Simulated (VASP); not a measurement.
# Re (P6_3/mmc) in VASP: further runs

Runs on Re. Level: PBE. Tasks: single point.

All numbers are computed with VASP 6.6.1; they aren't measurements. Logs are shortened: lines on timing, memory, paths and dates and some standing lists are left out, and cuts for length are marked.

## Step 1: The cell of the first run

The structure is hexagonal, space group P6_3/mmc (No. 194). Conventional cell: a = 2.692 Å, b = 2.692 Å, c = 4.690 Å, α = 90.00°, β = 90.00°, γ = 120.00°. Re (site symmetry -6m2) has 12 Re at 2.69 to 2.81 Å within 3.5 Å.

## Step 2: Single point, PBE

INCAR reads:

```
PREC = Accurate
ENCUT = 600
EDIFF = 1E-6
ISMEAR = 0
SIGMA = 0.1
LREAL = F
LASPH = T
NELM = 120
ALGO = Normal
ISIF = 2
LWAVE = F
LCHARG = T
GGA = PE
LELF = T
LVHAR = T
NBANDS = 14
GGA_COMPAT = F
```

KPOINTS reads:

```
Automatic mesh
0
Gamma
  14 14 8
```

POSCAR reads:

```
Re
1.0
    2.6917800000      0.0000000000      0.0000000000
   -1.3458900000      2.3311499250      0.0000000000
    0.0000000000      0.0000000000      4.6897567390
Re
2
Direct
    0.3333333333      0.6666666667      0.2500000000
    0.6666666667      0.3333333333      0.7500000000
```

Potentials or basis: VASP PAW PBE potentials, release 64 (Re).

Command:

```
$ cat potpaw_PBE.64/Re/POTCAR > POTCAR
$ mpirun -np 1 vasp_std > vasp.out
```

OUTCAR:

```text
PREC = Accurate
   ENCUT = 600
   EDIFF = 1E-6
   ISMEAR = 0
   LREAL = F
   LASPH = T
   NELM = 120
   ISIF = 2
   GGA = PE

 ion  position               nearest neighbor table
   1  0.333  0.667  0.250-   2 2.81   2 2.81   2 2.81   2 2.81   2 2.81   2 2.81
   2  0.667  0.333  0.750-   1 2.81   1 2.81   1 2.81   1 2.81   1 2.81   1 2.81

  LATTYP: Found a hexagonal cell.
 ALAT       =     2.6917800000
 C/A-ratio  =     1.7422511271

  Lattice vectors:

 A1 = (   2.6917800000,   0.0000000000,   0.0000000000)
 A2 = (  -1.3458900000,   2.3311499250,   0.0000000000)
 A3 = (   0.0000000000,   0.0000000000,   4.6897567390)

Analysis of symmetry for initial positions (statically):
=====================================================================
 Subroutine PRICEL returns:
 Original cell was already a primitive cell.

 Routine SETGRP: Setting up the symmetry group for a
 hexagonal supercell.

 Subroutine GETGRP returns: Found 24 space group operations
 (whereof 12 operations were pure point group operations)
 out of a pool of 24 trial point group operations.

The static configuration has the point symmetry D_3d.
 The point group associated with its full space group is D_6h.

Analysis of symmetry for dynamics (positions and initial velocities):
=====================================================================
 Subroutine PRICEL returns:
 Original cell was already a primitive cell.

 Routine SETGRP: Setting up the symmetry group for a
 hexagonal supercell.

 Subroutine GETGRP returns: Found 24 space group operations
 (whereof 12 operations were pure point group operations)
 out of a pool of 24 trial point group operations.

The dynamic configuration has the point symmetry D_3d.
 The point group associated with its full space group is D_6h.

 Subroutine INISYM returns: Found 24 space group operations
 (whereof 12 operations are pure point group operations),
 and found     1 'primitive' translations

----------------------------------------------------------------------------------------

                                     Primitive cell

  volume of cell :      29.4280

  direct lattice vectors                    reciprocal lattice vectors
     2.691780000  0.000000000  0.000000000     0.371501386  0.214486419  0.000000000
    -1.345890000  2.331149925  0.000000000     0.000000000  0.428972838  0.000000000
     0.000000000  0.000000000  4.689756739     0.000000000  0.000000000  0.213230676

  length of vectors
     2.691780000  2.691780055  4.689756739     0.428972847  0.428972838  0.213230676

  position of ions in fractional coordinates (direct lattice)
     0.333333333  0.666666667  0.250000000
     0.666666667  0.333333333  0.750000000

  ion indices of the primitive-cell ions
   primitive index   ion index
                 1           1
                 2           2

----------------------------------------------------------------------------------------

 KPOINTS: Automatic mesh

Automatic generation of k-mesh.
 Grid dimensions read from file:
 generate k-points for:   14   14    8

 Generating k-lattice:

  Cartesian coordinates                     Fractional coordinates (reciprocal lattice)
     0.026535813  0.015320459  0.000000000     0.071428571  0.000000000  0.000000000
     0.000000000  0.030640917  0.000000000     0.000000000  0.071428571  0.000000000
     0.000000000  0.000000000  0.026653835     0.000000000  0.000000000  0.125000000

  Length of vectors
     0.030640918  0.030640917  0.026653835

  Shift w.r.t. Gamma in fractional coordinates (k-lattice)
     0.000000000  0.000000000  0.000000000

 Subroutine IBZKPT returns following result:
 ===========================================

 Found    120 irreducible k-points:

 Following reciprocal coordinates:
            Coordinates               Weight
  0.000000  0.000000  0.000000      1.000000
  0.071429  0.000000  0.000000      6.000000
  0.142857 -0.000000  0.000000      6.000000
  0.214286  0.000000  0.000000      6.000000
  0.285714 -0.000000  0.000000      6.000000
  0.357143  0.000000  0.000000      6.000000
[... 16 lines left out ...]
  0.285714  0.285714  0.000000      6.000000
  0.357143  0.285714  0.000000      6.000000
 [... further k-points ...]
   k-points           NKPTS =    120   k-points in BZ     NKDIM =    120   number of bands    NBANDS=     14
   number of dos      NEDOS =    301   number of ions     NIONS =      2
   total plane-waves  NPLWV =  23040
   dimension x,y,z NGX =    24 NGY =   24 NGZ =   40
   dimension x,y,z NGXF=    48 NGYF=   48 NGZF=   80
   ions per type =               2
   NGX,Y,Z   is equivalent  to a cutoff of  14.82, 14.82, 14.18 a.u.
   NGXF,Y,Z  is equivalent  to a cutoff of  29.65, 29.65, 28.36 a.u.
 SYSTEM =  unknown system
   PREC   = accura    normal or accurate (medium, high low for compatibility)
   ISTART =      0    job   : 0-new  1-cont  2-samecut
   ICHARG =      2    charge: 1-file 2-atom 10-const
   ISPIN  =      1    spin polarized calculation?
   LNONCOLLINEAR =      F non collinear calculations
   LSORBIT =      F    spin-orbit coupling
   LASPH  =      T    aspherical Exc in radial PAW
   ENCUT  =  600.0 eV  44.10 Ry    6.64 a.u.   5.38  5.38  9.37*2*pi/ulx,y,z
   NELM   =    120;   NELMIN=  2; NELMDL= -5     # of ELM steps
   EDIFF  = 0.1E-05   stopping-criterion for ELM
   LREAL  =      F    real-space projection
   EDIFFG = 0.1E-04   stopping-criterion for IOM
   NSW    =      0    number of steps for IOM
   IBRION =     -1    ionic relax: 0-MD 1-quasi-New 2-CG
   NFREE  =      0    steps in history (QN), initial steepest desc. (CG)
   ISIF   =      2    stress and relaxation
   ISYM   =      2    0-nonsym 1-usesym 2-fastsym
   POTIM  = 0.5000    time-step for ionic-motion
   TEBEG  =    0.0;   TEEND  =   0.0 temperature during run
   PSTRESS=    0.0 pullay stress
   NELECT =      14.0000    total number of electrons
   NUPDOWN=      -1.0000    fix difference up-down
   EMIN   =  10.00;   EMAX   =-10.00  energy-range for DOS
   EFERMI =   0.00;   METHOD = LEGACY
   ISMEAR =     0;   SIGMA  =   0.10  broadening in eV -4-tet -1-fermi 0-gaus
   EFERMI_NEDOS =   21; number of points for ismear=-14 and -15
   IALGO  =     38    algorithm
   IMIX   =      4    mixing-type and parameters
     AMIX     =   0.40;   BMIX     =  1.00
     AMIX_MAG =   1.60;   BMIX_MAG =  1.00
  volume/ion in A,a.u.               =      14.71        99.29
  Fermi-wavevector in a.u.,A,eV,Ry     =   1.278000  2.415070 22.222174  1.633284
  Thomas-Fermi vector in A             =   2.410568
   LORBIT       =      0    0 simple, 1 ext, 2 COOP (PROOUT), +10 PAW based schemes
   GGA     = PE    functional components
   LHFCALC =     F    Hartree Fock is set to
   AEXX    =    0.0000 exact exchange contribution
   IVDW    =     0    specifies the selected vdW correction
   LEPSILON=     F    determine dielectric tensor
   LRPA    =     F    only Hartree local field effects (RPA)
 non-spin polarized calculation
 Gauss-broadening in eV      SIGMA  =   0.10
  energy-cutoff  :      600.00
  volume of cell :       29.43
 maximum number of plane-waves:      1008
 NGX is ok and might be reduce to    24

 number of electron      14.0000001 magnetization

 Free energy of the ion-electron system (eV)
  ---------------------------------------------------
  ext. energy  EPLUGINS =         0.00000000
  ---------------------------------------------------
  free energy    TOTEN  =       -24.68427442 eV

  energy without entropy =      -24.67748188  energy(sigma->0) =      -24.68087815

 E-fermi :   7.9856     XC(G=0): -13.7271

 val. band max:        7.9773544058   @ k =   0.3571   0.2143   0.3750
 cond. band min:       7.9982670905   @ k =   0.2857  -0.0000   0.3750
 fundamental gap:      0.0209126848
 Fermi energy:         7.9856483871

 k-point     1 :       0.0000    0.0000    0.0000
  band No.  band energies     occupation
      1      -1.9735      2.00000
      2       1.1183      2.00000
      3       5.4147      2.00000
      4       6.4363      2.00000
      5       6.4363      2.00000
      6       7.0666      2.00000
      7       7.0666      2.00000
      8       7.7023      1.99994
      9       8.7824      0.00000
     10       8.7824      0.00000
     11      11.3109      0.00000
     12      11.3109      0.00000
     13      16.9645      0.00000
     14      22.5069      0.00000

 k-point     2 :       0.0714    0.0000    0.0000
  band No.  band energies     occupation
      1      -1.7511      2.00000
      2       1.3452      2.00000
      3       5.4152      2.00000
      4       6.3622      2.00000
      5       6.6450      2.00000
      6       6.8936      2.00000
      7       7.1443      2.00000
      8       7.2682      2.00000
      9       8.5236      0.00000
     10       8.6156      0.00000
     11      11.3923      0.00000
     12      12.0438      0.00000
     13      16.9260      0.00000
     14      23.0097      0.00000

 k-point     3 :       0.1429   -0.0000    0.0000
  band No.  band energies     occupation
      1      -1.1201      2.00000
      2       1.9503      2.00000
      3       5.2152      2.00000
      4       6.0191      2.00000
      5       6.2434      2.00000
      6       6.7288      2.00000
      7       7.2588      2.00000
      8       7.8589      1.92690
      9       8.0066      0.76651
     10       8.2104      0.00148
     11      11.5584      0.00000
     12      13.5036      0.00000
     13      16.7751      0.00000
     14      24.2562      0.00000

 k-point     4 :       0.2143    0.0000    0.0000
  band No.  band energies     occupation
      1      -0.1966      2.00000
      2       2.5955      2.00000
      3       4.8712      2.00000
      4       5.0056      2.00000
      5       5.7821      2.00000
      6       7.3801      2.00000
      7       7.3954      2.00000
      8       7.7239      1.99979
      9       8.2376      0.00037
     10       8.7924      0.00000
     11      11.7010      0.00000
     12      15.1202      0.00000
     13      16.4957      0.00000
     14      24.4048      0.00000

 k-point     5 :       0.2857   -0.0000    0.0000
  band No.  band energies     occupation
      1       0.7967      2.00000
      2       2.6668      2.00000
      3       3.8839      2.00000
      4       5.2200      2.00000
      5       5.7323      2.00000
      6       6.8115      2.00000
      7       7.2657      2.00000
      8       8.5588      0.00000
      9       9.5018      0.00000
     10       9.9781      0.00000
     11      11.7813      0.00000
[... 276 lines left out ...]
 k-point    22 :       0.3571    0.2143    0.0000
  band No.  band energies     occupation
      1       2.8123      2.00000
      2       3.3642      2.00000
      3       3.4309      2.00000
      4       5.2836      2.00000
      5       5.6141      2.00000
      6       5.9673      2.00000
      7       7.1772      2.00000
      8      10.1725      0.00000
      9      10.7520      0.00000
     10      11.3728      0.00000
     11      15.1501      0.00000
     12      16.0668      0.00000
     13      17.5383      0.00000
     14      20.3292      0.00000

 k-point    23 :       0.2857    0.2857    0.0000
  band No.  band energies     occupation
      1       2.8993      2.00000
      2       3.6955      2.00000
      3       4.2372      2.00000
      4       4.5427      2.00000
      5       5.4221      2.00000
      6       5.9838      2.00000
      7       7.2542      2.00000
      8       9.6665      0.00000
      9      10.5850      0.00000
     10      11.2383      0.00000
     11      15.1797      0.00000
     12      15.9705      0.00000
     13      17.2671      0.00000
     14      20.8025      0.00000

 k-point    24 :       0.3571    0.2857    0.0000
  band No.  band energies     occupation
      1       2.8748      2.00000
      2       3.9770      2.00000
      3       4.0921      2.00000
      4       4.8684      2.00000
      5       5.5308      2.00000
      6       5.6695      2.00000
      7       7.4529      2.00000
      8      10.2037      0.00000
      9      10.4852      0.00000
     10      10.7742      0.00000
     11      15.2766      0.00000
     12      15.3709      0.00000
     13      16.8628      0.00000
     14      22.5622      0.00000

 [... further k-points ...]

------------------------ aborting loop because EDIFF is reached ----------------------------------------

  FORCE on cell =-STRESS in cart. coord.  units (eV):
  Direction    XX          YY          ZZ          XY          YZ          ZX
  --------------------------------------------------------------------------------------
  -------------------------------------------------------------------------------------
  Total        3.7480732      3.7480734     -3.1053107      0.0000000      0.0000000     -0.0000000
  in kB      204.0603201    204.0603312   -169.0657204      0.0000000      0.0000000     -0.0000000
  external PRESSURE =      79.6849770 kB  Pullay stress =       0.0000000 kB

 VOLUME and BASIS-vectors are now :
 -----------------------------------------------------------------------------
  energy-cutoff  :      600.00
  volume of cell :       29.43
      direct lattice vectors                 reciprocal lattice vectors
     2.691780000  0.000000000  0.000000000     0.371501386  0.214486419  0.000000000
    -1.345890000  2.331149925  0.000000000     0.000000000  0.428972838  0.000000000
     0.000000000  0.000000000  4.689756739     0.000000000  0.000000000  0.213230676

 POSITION                                       TOTAL-FORCE (eV/Angst)
 -----------------------------------------------------------------------------------
     -0.00000      1.55410      1.17244         0.000000     -0.000000      0.000000
      1.34589      0.77705      3.51732        -0.000000      0.000000      0.000000
 -----------------------------------------------------------------------------------
    total drift:                               -0.000000      0.000000     -0.000000

  FREE ENERGIE OF THE ION-ELECTRON SYSTEM (eV)
  ---------------------------------------------------
  free  energy   TOTEN  =       -24.6842744248 eV

  energy  without entropy=      -24.6774818798  energy(sigma->0) =      -24.68087815
```

Run time: 47 s. Hardware: 1 thread of Intel Xeon 8481C, shared host; peak memory 0.2 GiB.

What came out:

| Quantity | Value |
| --- | --- |
| Free energy | -24.6843 eV |
| Pressure | 8.0 GPa |
| Band gap on the k mesh | zero (bands 7 and 8 overlap by 3.15 eV) |

Caveat: the stress differs along the axes, from -17 to 20 GPa; spin-orbit coupling is left out, which moves the levels of the heavy elements.

## Step 3: Single point, PBE

INCAR reads:

```
SYSTEM = Re
PREC = Accurate
ENCUT = 600
EDIFF = 1E-6
ISMEAR = 0
SIGMA = 0.1
LREAL = .FALSE.
LASPH = .TRUE.
NELM = 120
ALGO = Normal
ISIF = 2
LWAVE = .FALSE.
LCHARG = .FALSE.
GGA = PE
NBANDS = 14
GGA_COMPAT = .FALSE.
```

KPOINTS reads:

```
regular mesh
0
G
  14 14 8
  0 0 0
```

POSCAR reads:

```
Re
1.0
    2.8988400000      0.0000000000      0.0000000000
   -1.4494200000      2.5104691500      0.0000000000
    0.0000000000      0.0000000000      4.0437188209
Re
2
Direct
    0.3333333333      0.6666666667      0.2500000000
    0.6666666667      0.3333333333      0.7500000000
```

Potentials or basis: VASP PAW PBE potentials, release 64 (Re).

Command:

```
$ cat potpaw_PBE.64/Re/POTCAR > POTCAR
$ mpirun -np 1 vasp_std > vasp.out
```

Run time: 38 s. Hardware: 1 thread of Intel Xeon 8481C, shared host; peak memory 0.19 GiB.

Results (log left out):

```yaml
Free_energy: -24.3514 eV
Pressure: 13.0 GPa
Band_gap_on_the_k_mesh: zero (bands 7 and 8 overlap by 2.72 eV)
```

Stress tensor (GPa, compression positive):
```
-3.12  0.00  0.00
 0.00 -3.12  0.00
 0.00  0.00 45.14
```

Levels at points of the mesh, in eV from the Fermi level:
```tsv
k point	band 5	band 6	band 7	band 8	band 9	band 10
(0.00, 0.00, 0.00)	-1.20	-1.20	-0.73	-0.73	0.08	2.33
(0.50, 0.00, 0.00)	-2.42	-0.33	0.41	2.58	3.63	5.18
(0.00, 0.00, 0.50)	-2.62	-2.62	-1.56	-1.56	2.80	2.80
(0.50, 0.00, 0.50)	-0.37	-0.37	0.74	0.74	3.27	3.27
```

Caveat: the stress differs along the axes, from -3 to 45 GPa; spin-orbit coupling is left out, which moves the levels of the heavy elements.

The gap in the log of VASP goes by the Fermi energy; the results here count the filled bands.